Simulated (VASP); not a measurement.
# Zn3Bi2 (R-3m) in VASP: single point with PBE

Aim: the single point of Zn3Bi2 with PBE.

All numbers are computed with VASP 6.6.1; they aren't measurements. Logs are shortened: lines on timing, memory, paths and dates and some standing lists are left out, and cuts for length are marked.

## (1) The cell of the first run

It takes space group R-3m (No. 166, trigonal). The conventional cell has a = 7.275 Å, b = 7.275 Å, c = 10.706 Å, α = 90.00°, β = 90.00°, γ = 120.00°. Zn (site symmetry 2/m) has 2 Bi at 2.68 Å and 4 Zn at 3.64 Å within 3.7 Å. Zn (site symmetry 2/m) has 2 Bi at 2.68 Å and 4 Zn at 3.64 Å within 3.7 Å. Bi (site symmetry 3m) has 3 Zn at 2.68 Å within 3.5 Å.

## (2) Single point, PBE

Input file INCAR:

```
SYSTEM = Zn3Bi2
ALGO = Normal
EDIFF = 1E-6
ENCUT = 500
GGA = PE
GGA_COMPAT = .FALSE.
ISIF = 2
ISMEAR = 0
LASPH = .TRUE.
LCHARG = .FALSE.
LREAL = .FALSE.
LWAVE = .FALSE.
NBANDS = 77
NELM = 120
PREC = Accurate
SIGMA = 0.1
```

Input file KPOINTS:

```
k-points
0
G
  4 4 2
  0 0 0
```

Input file POSCAR:

```
Zn3Bi2
1.0
   -3.6375008227     -2.1001120792     -3.5686959653
    0.0000000000      4.2002241584     -3.5686959652
    7.2750016455     -4.2002241583     -7.1373919305
Zn Bi
6 4
Direct
    1.0000000000      0.0000000000      0.7500000000
    1.0000000000      1.0000000000      0.2500000000
    0.0000000000      0.5000000000      0.0000000000
    0.0000000000      0.5000000000      0.5000000000
    0.5000000000      0.0000000000      1.0000000000
    0.5000000000      1.0000000000      0.5000000000
    0.3226489186      0.3226489186      0.6613244593
    0.3226489186      0.3226489186      0.1613244593
    0.6773510814      0.6773510814      0.8386755407
    0.6773510814      0.6773510814      0.3386755407
```

Potentials or basis: VASP PAW PBE potentials, release 64 (Zn, Bi_d).

Started as:

```sh
> cat potpaw_PBE.64/Zn/POTCAR potpaw_PBE.64/Bi_d/POTCAR > POTCAR
> mpirun -np 1 vasp_std > vasp.out
```

OUTCAR:

```text
SYSTEM = Zn3Bi2
   EDIFF = 1E-6
   ENCUT = 500
   GGA = PE
   ISIF = 2
   ISMEAR = 0
   LASPH = .TRUE.
   LREAL = .FALSE.
   NELM = 120
   PREC = Accurate

 ion  position               nearest neighbor table
   1  0.000  0.000  0.750-   7 2.68   9 2.68
   2  0.000  0.000  0.250-   8 2.68  10 2.68
   3  0.000  0.500  0.000-   8 2.68   9 2.68
   4  0.000  0.500  0.500-   7 2.68  10 2.68
   5  0.500  0.000  0.000-   8 2.68   9 2.68
   6  0.500  0.000  0.500-   7 2.68  10 2.68
   7  0.323  0.323  0.661-   6 2.68   1 2.68   4 2.68   9 3.80
   8  0.323  0.323  0.161-   5 2.68   2 2.68   3 2.68  10 3.80
   9  0.677  0.677  0.839-   5 2.68   1 2.68   3 2.68   7 3.80
  10  0.677  0.677  0.339-   6 2.68   2 2.68   4 2.68   8 3.80

  LATTYP: Found a base centered monoclinic cell.
 ALAT       =     8.2815606349
 B/A-ratio  =     0.8784578132
 C/A-ratio  =     1.3310477563
 COS(beta)  =    -0.1715279330

  Lattice vectors:

 A1 = (   3.6375008227,   2.1001120792,   3.5686959653)
 A2 = (   0.0000000000,  -4.2002241584,   3.5686959652)
 A3 = (   7.2750016455,  -4.2002241583,  -7.1373919305)

Analysis of symmetry for initial positions (statically):
=====================================================================
 Subroutine PRICEL returns following result:

  LATTYP: Found a trigonal (rhomboedric) cell.
 ALAT       =     5.5115763510
 COS(alpha) =     0.1288668511

  Lattice vectors:

 A1 = (  -3.6375008227,  -2.1001120792,  -3.5686959653)
 A2 = (   0.0000000000,   4.2002241584,  -3.5686959652)
 A3 = (   3.6375008228,  -2.1001120792,  -3.5686959652)

   2 primitive cells build up your supercell.

 Routine SETGRP: Setting up the symmetry group for a
 base centered monoclinic supercell.

 Subroutine GETGRP returns: Found  4 space group operations
 (whereof  4 operations were pure point group operations)
 out of a pool of  4 trial point group operations.

The static configuration has the point symmetry C_2h.

Analysis of symmetry for dynamics (positions and initial velocities):
=====================================================================
 Subroutine PRICEL returns following result:

  LATTYP: Found a trigonal (rhomboedric) cell.
 ALAT       =     5.5115763510
 COS(alpha) =     0.1288668511

  Lattice vectors:

 A1 = (  -3.6375008227,  -2.1001120792,  -3.5686959653)
 A2 = (   0.0000000000,   4.2002241584,  -3.5686959652)
 A3 = (   3.6375008228,  -2.1001120792,  -3.5686959652)

   2 primitive cells build up your supercell.

 Routine SETGRP: Setting up the symmetry group for a
 base centered monoclinic supercell.

 Subroutine GETGRP returns: Found  4 space group operations
 (whereof  4 operations were pure point group operations)
 out of a pool of  4 trial point group operations.

The dynamic configuration has the point symmetry C_2h.

 Subroutine INISYM returns: Found  4 space group operations
 (whereof  4 operations are pure point group operations),
 and found     2 'primitive' translations

----------------------------------------------------------------------------------------

                                     Primitive cell

  volume of cell :     163.5710

  direct lattice vectors                    reciprocal lattice vectors
    -3.637500823 -2.100112079 -3.568695965    -0.137457014 -0.079360844 -0.093404800
     0.000000000  4.200224158 -3.568695965    -0.000000000  0.158721688 -0.093404800
     3.637500823 -2.100112079 -3.568695965     0.137457014 -0.079360844 -0.093404800

  length of vectors
     5.511576351  5.511576351  5.511576351     0.184165770  0.184165770  0.184165770

  position of ions in fractional coordinates (direct lattice)
     0.000000000  1.000000000  0.500000000
     1.000000000  0.500000000  0.000000000
     0.500000000  1.000000000  1.000000000
[... 39 lines left out ...]
|           W    W  A    A  R    R  N    N  II  N    N   GGGG   !!!           |
|                                                                             |
|     Your reciprocal lattice and k-lattice belong to different lattice       |
|     classes:                                                                |
|                                                                             |
|        The reciprocal lattice is base-centered monoclinic,                  |
|        whereas your k-lattice is rhombohedral (trigonal).                   |
|                                                                             |
|     Results are often still useful ...                                      |
|                                                                             |
 -----------------------------------------------------------------------------

 Subroutine IBZKPT returns following result:
 ===========================================

 Found     14 irreducible k-points:

 Following reciprocal coordinates:
            Coordinates               Weight
  0.000000  0.000000  0.000000      1.000000
  0.250000  0.000000 -0.000000      4.000000
  0.500000  0.000000 -0.000000      2.000000
  0.250000  0.250000 -0.000000      2.000000
  0.500000  0.250000  0.000000      4.000000
 -0.250000  0.250000 -0.000000      2.000000
  0.500000  0.500000 -0.000000      1.000000
 -0.000000  0.000000  0.500000      1.000000
  0.250000  0.000000  0.500000      4.000000
  0.500000 -0.000000  0.500000      2.000000
  0.250000  0.250000  0.500000      2.000000
  0.500000  0.250000  0.500000      4.000000
 -0.250000  0.250000  0.500000      2.000000
  0.500000  0.500000  0.500000      1.000000
   k-points           NKPTS =     14   k-points in BZ     NKDIM =     14   number of bands    NBANDS=     77
   number of dos      NEDOS =    301   number of ions     NIONS =     10
   total plane-waves  NPLWV = 128000
   dimension x,y,z NGX =    40 NGY =   40 NGZ =   80
   dimension x,y,z NGXF=    80 NGYF=   80 NGZF=  160
   ions per type =               6   4
   NGX,Y,Z   is equivalent  to a cutoff of  12.07, 12.07, 12.07 a.u.
   NGXF,Y,Z  is equivalent  to a cutoff of  24.13, 24.13, 24.13 a.u.
 SYSTEM =  Zn3Bi2
   PREC   = accura    normal or accurate (medium, high low for compatibility)
   ISTART =      0    job   : 0-new  1-cont  2-samecut
   ICHARG =      2    charge: 1-file 2-atom 10-const
   ISPIN  =      1    spin polarized calculation?
   LNONCOLLINEAR =      F non collinear calculations
   LSORBIT =      F    spin-orbit coupling
   LASPH  =      T    aspherical Exc in radial PAW
   ENCUT  =  500.0 eV  36.75 Ry    6.06 a.u.  10.05 10.05 20.10*2*pi/ulx,y,z
   NELM   =    120;   NELMIN=  2; NELMDL= -5     # of ELM steps
   EDIFF  = 0.1E-05   stopping-criterion for ELM
   LREAL  =      F    real-space projection
   EDIFFG = 0.1E-04   stopping-criterion for IOM
   NSW    =      0    number of steps for IOM
   IBRION =     -1    ionic relax: 0-MD 1-quasi-New 2-CG
   NFREE  =      0    steps in history (QN), initial steepest desc. (CG)
   ISIF   =      2    stress and relaxation
   ISYM   =      2    0-nonsym 1-usesym 2-fastsym
   POTIM  = 0.5000    time-step for ionic-motion
   TEBEG  =    0.0;   TEEND  =   0.0 temperature during run
   PSTRESS=    0.0 pullay stress
   NELECT =     132.0000    total number of electrons
   NUPDOWN=      -1.0000    fix difference up-down
   EMIN   =  10.00;   EMAX   =-10.00  energy-range for DOS
   EFERMI =   0.00;   METHOD = LEGACY
   ISMEAR =     0;   SIGMA  =   0.10  broadening in eV -4-tet -1-fermi 0-gaus
   EFERMI_NEDOS =   21; number of points for ismear=-14 and -15
   IALGO  =     38    algorithm
   IMIX   =      4    mixing-type and parameters
     AMIX     =   0.40;   BMIX     =  1.00
     AMIX_MAG =   1.60;   BMIX_MAG =  1.00
  volume/ion in A,a.u.               =      32.71       220.77
  Fermi-wavevector in a.u.,A,eV,Ry     =   1.209727  2.286052 19.911300  1.463439
  Thomas-Fermi vector in A             =   2.345296
   LORBIT       =      0    0 simple, 1 ext, 2 COOP (PROOUT), +10 PAW based schemes
   GGA     = PE    functional components
   LHFCALC =     F    Hartree Fock is set to
   AEXX    =    0.0000 exact exchange contribution
   IVDW    =     0    specifies the selected vdW correction
   LEPSILON=     F    determine dielectric tensor
   LRPA    =     F    only Hartree local field effects (RPA)
 non-spin polarized calculation
 Gauss-broadening in eV      SIGMA  =   0.10
  energy-cutoff  :      500.00
  volume of cell :      327.14
 maximum number of plane-waves:      8340
   NGX = 21   NGY = 21   NGZ = 41

 number of electron     131.9999976 magnetization

 Free energy of the ion-electron system (eV)
  ---------------------------------------------------
  ext. energy  EPLUGINS =         0.00000000
  ---------------------------------------------------
  free energy    TOTEN  =       -19.79839866 eV

  energy without entropy =      -19.79839866  energy(sigma->0) =      -19.79839866

 E-fermi :   2.5000     XC(G=0):  -8.6089

 val. band max:        2.0807383397   @ k =   0.2500   0.0000   0.5000
 cond. band min:       2.8967523904   @ k =   0.0000   0.0000   0.0000
 fundamental gap:      0.8160140507
 Fermi energy:         2.5000060765

 k-point     1 :       0.0000    0.0000    0.0000
  band No.  band energies     occupation
      1     -19.8457      2.00000
      2     -19.8395      2.00000
      3     -19.8385      2.00000
      4     -19.8385      2.00000
      5     -19.8376      2.00000
      6     -19.8376      2.00000
[... 1109 lines left out ...]
     76       6.2749      0.00000
     77       7.1797      0.00000

------------------------ aborting loop because EDIFF is reached ----------------------------------------

  FORCE on cell =-STRESS in cart. coord.  units (eV):
  Direction    XX          YY          ZZ          XY          YZ          ZX
  --------------------------------------------------------------------------------------
  -------------------------------------------------------------------------------------
  Total        0.0470195      0.0472909     -0.0742100      0.0002350      0.0001477     -0.0002560
  in kB        0.2302779      0.2316068     -0.3634433      0.0011509      0.0007236     -0.0012538
  external PRESSURE =       0.0328138 kB  Pullay stress =       0.0000000 kB

 VOLUME and BASIS-vectors are now :
 -----------------------------------------------------------------------------
  energy-cutoff  :      500.00
  volume of cell :      327.14
      direct lattice vectors                 reciprocal lattice vectors
    -3.637500823 -2.100112079 -3.568695965    -0.137457014 -0.079360844 -0.093404800
     0.000000000  4.200224158 -3.568695965    -0.000000000  0.158721688 -0.093404800
     7.275001645 -4.200224158 -7.137391930     0.068728507 -0.039680422 -0.046702400

 POSITION                                       TOTAL-FORCE (eV/Angst)
 -----------------------------------------------------------------------------------
      5.45625     -3.15017     -5.35304        -0.000000      0.000000     -0.000000
      1.81875     -1.05006     -1.78435         0.000000     -0.000000     -0.000000
      0.00000      2.10011     -1.78435         0.000000      0.000000     -0.000000
      3.63750      0.00000     -5.35304        -0.000000      0.000000     -0.000000
     -1.81875     -1.05006     -1.78435        -0.000000      0.000000      0.000000
      1.81875     -3.15017     -5.35304         0.000000      0.000000      0.000000
      3.63750     -2.10011     -7.02300         0.000026     -0.000015      0.008739
      0.00000      0.00000     -3.45431         0.000026     -0.000015      0.008739
      3.63750     -2.10011    -10.82048        -0.000026      0.000015     -0.008739
      0.00000      0.00000     -7.25178        -0.000026      0.000015     -0.008739
 -----------------------------------------------------------------------------------
    total drift:                                0.000000     -0.000000     -0.000000

  FREE ENERGIE OF THE ION-ELECTRON SYSTEM (eV)
  ---------------------------------------------------
  free  energy   TOTEN  =       -19.7983986558 eV

  energy  without entropy=      -19.7983986553  energy(sigma->0) =      -19.79839866
```

Run time: 5.9 min. Hardware: 1 thread of Intel Xeon 8481C, shared host; peak memory 0.51 GiB.

Results:

```yaml
Free_energy: -19.7984 eV
Pressure: 0.0 GPa
Largest_force: 0.009 eV/Å
Band_gap_on_the_k_mesh: 0.82 eV
```

Forces on the atoms (eV/Å):
```
Zn   0.000  0.000  0.000
Zn   0.000  0.000  0.000
Zn   0.000  0.000  0.000
Zn   0.000  0.000  0.000
Zn   0.000  0.000  0.000
Zn   0.000  0.000  0.000
Bi   0.000  0.000  0.009
Bi   0.000  0.000  0.009
Bi   0.000  0.000 -0.009
Bi   0.000  0.000 -0.009
```

Levels at points of the mesh, in eV from the valence-band top:
```csv
k point,band 63,band 64,band 65,band 66,band 67,band 68,band 69,band 70
"(0.00, 0.00, 0.00)",-0.61,-0.55,-0.55,-0.38,0.82,1.41,1.41,1.69
"(0.50, 0.00, 0.00)",-1.26,-0.61,-0.32,-0.04,1.06,1.69,1.81,1.83
"(0.50, 0.50, 0.00)",-1.31,-1.26,-0.32,-0.04,1.06,1.81,1.83,2.15
"(0.00, 0.00, 0.50)",-0.91,-0.91,-0.45,-0.45,1.16,1.16,1.61,1.61
"(0.50, 0.00, 0.50)",-1.02,-1.02,-0.32,-0.32,1.47,1.47,2.15,2.15
"(0.50, 0.50, 0.50)",-1.28,-1.28,-0.64,-0.64,1.12,1.12,2.80,2.80
```

Caveat: spin-orbit coupling is left out, which moves the levels of the heavy elements. A k mesh can miss the band edges.
